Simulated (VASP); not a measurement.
# RuC18 in VASP: a series of runs, part 2 of 2

VASP 6.6.1.

### 3 Single point, PBE

File INCAR:

```
  PREC = Accurate
  ENCUT = 520
  EDIFF = 1E-6
  ISMEAR = 0
  SIGMA = 0.02
  LREAL = Auto
  LASPH = T
  NELM = 100
  ALGO = Normal
  ISIF = 2
  LWAVE = F
  LCHARG = F
  GGA = PE
  NBANDS = 58
```

File KPOINTS:

```
regular mesh
0
Gamma
  2 2 1
```

File POSCAR:

```
RuC18
1.0
    7.3980000000      0.0000000000      0.0000000000
   -3.6990000000      6.4068560000      0.0000000000
    0.0000000000      0.0000000000     13.0000000000
C Ru
18 1
Direct
   -0.0018212708     -0.0073889596      0.0801115385
    0.2190215232      0.1043415054      0.0801534615
   -0.0014773787      0.3277986894      0.0771549231
    0.2215287298      0.4392934694      0.0801219231
   -0.0018366929      0.6626164222      0.0798998462
    0.2190290074      0.7717609074      0.0799513077
    0.3281334146     -0.0073914569      0.0801285385
    0.5511210830      0.1041186192      0.0771621538
    0.3306104476      0.3275207059      0.0801453077
    0.5514640229      0.4392900355      0.0801010769
    0.3306503435      0.6601638932      0.0799666154
    0.5514999915      0.7692997938      0.0799454615
    0.6629931020     -0.0077123631      0.0769824615
    0.8867040646      0.1041234577      0.0771458462
    0.6629801983      0.3277990016      0.0771324615
    0.8866569213      0.4396079762      0.0769556923
    0.6632131983      0.6601638932      0.0799466154
    0.8864384173      0.7717635608      0.0799323077
    0.7748289117      0.2159570935      0.2062936154
```

Potentials or basis: VASP PAW PBE potentials, release 64 (C, Ru_pv).

On the command line:

```
> cat potpaw_PBE.64/C/POTCAR potpaw_PBE.64/Ru_pv/POTCAR > POTCAR
> mpirun -np 1 vasp_std > vasp.out
```

Run time: 3 min. Hardware: 1 thread of AMD EPYC 9R45 (Zen 5), shared host; peak memory 0.61 GiB.

Results (log left out):

```yaml
Free_energy: -169.9848 eV
Largest_force: 0.046 eV/Å
Band_gap_on_the_k_mesh: zero (bands 43 and 44 overlap by 0.21 eV)
```

Forces in eV/Å, atoms in the order of the input:
```
C   -0.004  0.003 -0.001
C   -0.002  0.006  0.002
C    0.004  0.004 -0.017
C   -0.011 -0.002  0.000
C   -0.003 -0.011  0.001
C    0.011 -0.010  0.003
C    0.003  0.005  0.003
C    0.011 -0.002 -0.013
C   -0.006  0.004  0.000
C    0.014 -0.002  0.001
C   -0.010 -0.003 -0.003
C   -0.004  0.014  0.000
C   -0.002 -0.006  0.000
C   -0.006  0.000 -0.013
C    0.001 -0.007 -0.012
C   -0.003  0.013 -0.001
C    0.016  0.000  0.000
C   -0.010 -0.007  0.006
Ru   0.001  0.000  0.046
```

Levels at points of the mesh, in eV from the Fermi level:
```
           k point  band 40  band 41  band 42  band 43  band 44  band 45  band 46  band 47
(0.00, 0.00, 0.00)    -1.71    -1.71    -1.35     0.22     0.22     0.59     0.59     0.72
(0.50, 0.00, 0.00)    -1.71    -1.28    -1.19    -0.40     0.01     0.93     1.43     2.00
(0.00, 0.50, 0.00)    -1.70    -1.28    -1.19    -0.40     0.01     0.92     1.43     2.01
(0.50, 0.50, 0.00)    -1.71    -1.28    -1.19    -0.40     0.01     0.93     1.43     2.00
```

Caveat: the k points lie up to 0.49 Å⁻¹ apart; there is no dipole correction, which matters where the two faces differ.

### 4 Single point, PBE

File INCAR:

```
  ALGO = Normal
  EDIFF = 1E-6
  ENCUT = 520
  GGA = PE
  ISIF = 2
  ISMEAR = 0
  LASPH = T
  LCHARG = F
  LREAL = Auto
  LWAVE = F
  NBANDS = 58
  NELM = 80
  PREC = Accurate
  SIGMA = 0.02
```

File KPOINTS:

```
k-points
0
Gamma
  2 2 1
```

File POSCAR:

```
RuC18
1.0
    7.3980000000      0.0000000000      0.0000000000
   -3.6990000000      6.4068560000      0.0000000000
    0.0000000000      0.0000000000     13.0000000000
C Ru
18 1
Direct
   -0.0018366669     -0.0040501925      0.0798998462
    0.2190289553      0.1050941367      0.0799513077
   -0.0018213228      0.3259442697      0.0801115385
    0.2190215492      0.4376748908      0.0801534615
   -0.0014774308      0.6611319187      0.0771549231
    0.2215287558      0.7726268547      0.0801219231
    0.3306503695     -0.0065027215      0.0799666154
    0.5515000176      0.1026331792      0.0799454615
    0.3281334406      0.3259419285      0.0801285385
    0.5511211091      0.4374520045      0.0771621538
    0.3306103956      0.6608539352      0.0801453077
    0.5514640489      0.7726234209      0.0801010769
    0.6632132243     -0.0065027215      0.0799466154
    0.8864384433      0.1050969461      0.0799323077
    0.6629932632      0.3256210222      0.0769824615
    0.8867040907      0.4374568431      0.0771458462
    0.6629802243      0.6611323869      0.0771324615
    0.8866568693      0.7729412055      0.0769556923
    0.7748289377      0.5492904788      0.2062936154
```

Potentials or basis: VASP PAW PBE potentials, release 64 (C, Ru_pv).

On the command line:

```
> cat potpaw_PBE.64/C/POTCAR potpaw_PBE.64/Ru_pv/POTCAR > POTCAR
> mpirun -np 1 vasp_std > vasp.out
```

OUTCAR:

```text
EDIFF = 1E-6
   ENCUT = 520
   GGA = PE
   ISIF = 2
   ISMEAR = 0
   LASPH = T
   LREAL = Auto
   NELM = 80
   PREC = Accurate

 ion  position               nearest neighbor table
   1  0.998  0.996  0.080-   2 1.42  14 1.42  18 1.43
   2  0.219  0.105  0.080-   9 1.41   1 1.42   7 1.43
   3  0.998  0.326  0.080-   4 1.41  14 1.41  16 1.43
   4  0.219  0.438  0.080-   3 1.41   9 1.41  11 1.43
   5  0.999  0.661  0.077-   6 1.43  16 1.43  18 1.43  19 2.21
[... 459 lines left out ...]
  Total        7.0107254      7.0615006     -0.0613464     -0.0023521      0.0049014      0.0018771
  in kB       18.2293381     18.3613639     -0.1595134     -0.0061159      0.0127447      0.0048809
  external PRESSURE =      12.1437295 kB  Pullay stress =       0.0000000 kB

 VOLUME and BASIS-vectors are now :
 -----------------------------------------------------------------------------
  energy-cutoff  :      520.00
  volume of cell :      616.17
      direct lattice vectors                 reciprocal lattice vectors
     7.398000000  0.000000000  0.000000000     0.135171668  0.078041398  0.000000000
    -3.699000000  6.406856000  0.000000000     0.000000000  0.156082796  0.000000000
     0.000000000  0.000000000 13.000000000     0.000000000  0.000000000  0.076923077

 POSITION                                       TOTAL-FORCE (eV/Angst)
 -----------------------------------------------------------------------------------
      3.70039      6.38091      1.03870         0.000497     -0.015011      0.002340
      1.23163      0.67332      1.03937         0.006570     -0.004787      0.002588
      6.17886      2.08828      1.04145        -0.004340      0.002804     -0.001568
      0.00136      2.80412      1.04199        -0.000272     -0.002444     -0.001687
      4.94154      4.23578      1.00301        -0.007765      0.001121     -0.013515
     -1.21908      4.95011      1.04159        -0.011997      0.000368      0.002540
[... 11 lines left out ...]
      3.70038      4.95212      1.00042        -0.000521      0.009256     -0.000545
      3.70036      3.51922      2.68182        -0.001762      0.001282      0.046266
 -----------------------------------------------------------------------------------
    total drift:                                0.011780     -0.013081     -0.036485

  FREE ENERGIE OF THE ION-ELECTRON SYSTEM (eV)
  ---------------------------------------------------
  free  energy   TOTEN  =      -169.9850037443 eV

  energy  without entropy=     -169.9772930778  energy(sigma->0) =     -169.98114841
```

OSZICAR:

```text
N       E                     dE             d eps       ncg     rms          rms(c)
DAV:   1     0.678610903094E+03    0.67861E+03   -0.37626E+04   528   0.118E+03
DAV:   2    -0.831105568490E+02   -0.76172E+03   -0.73136E+03   654   0.280E+02
DAV:   3    -0.183588721649E+03   -0.10048E+03   -0.99107E+02   560   0.103E+02
[... 19 lines left out ...]
DAV:  23    -0.169984996454E+03   -0.81240E-05   -0.16297E-06   306   0.228E-03    0.184E-03
DAV:  24    -0.169984999567E+03   -0.31132E-05   -0.40331E-07   306   0.159E-03    0.128E-03
DAV:  25    -0.169985001421E+03   -0.18541E-05   -0.17728E-07   304   0.968E-04    0.838E-04
DAV:  26    -0.169985003166E+03   -0.17450E-05   -0.11984E-07   306   0.723E-04    0.519E-04
DAV:  27    -0.169985003744E+03   -0.57796E-06   -0.46721E-08   306   0.446E-04
   1 F= -.16998500E+03 E0= -.16998115E+03  d E =-.771067E-02
```

Wall time 3.8 min (1 thread of AMD EPYC 9R45 (Zen 5), shared host); peak memory 0.6 GiB.

What came out:

* Free energy: -169.9850 eV
* Largest force: 0.046 eV/Å
* Band gap on the k mesh: zero (bands 43 and 44 overlap by 0.21 eV)

Forces in eV/Å, atoms in the order of the input:
```
C    0.000 -0.015  0.002
C    0.007 -0.005  0.003
C   -0.004  0.003 -0.002
C    0.000 -0.002 -0.002
C   -0.008  0.001 -0.014
C   -0.012  0.000  0.003
C   -0.010  0.000  0.002
C   -0.001  0.010  0.001
C    0.005  0.005 -0.001
C    0.017  0.002 -0.014
C    0.001  0.002 -0.005
C    0.011  0.000  0.002
C    0.011  0.001  0.002
C   -0.008 -0.007  0.000
C    0.003 -0.004  0.001
C   -0.018 -0.002 -0.012
C    0.008  0.001 -0.012
C   -0.001  0.009 -0.001
Ru  -0.002  0.001  0.046
```

Levels at points of the mesh, in eV from the Fermi level:
| k point | band 41 | band 42 | band 43 | band 44 | band 45 | band 46 |
| --- | --- | --- | --- | --- | --- | --- |
| (0.00, 0.00, 0.00) | -1.71 | -1.35 | 0.22 | 0.22 | 0.59 | 0.59 |
| (0.50, 0.00, 0.00) | -1.28 | -1.19 | -0.40 | 0.01 | 0.93 | 1.43 |
| (0.00, 0.50, 0.00) | -1.28 | -1.19 | -0.40 | 0.01 | 0.92 | 1.43 |
| (0.50, 0.50, 0.00) | -1.28 | -1.19 | -0.40 | 0.01 | 0.93 | 1.43 |

Caveat: the k points lie up to 0.49 Å⁻¹ apart; there is no dipole correction, which matters where the two faces differ.
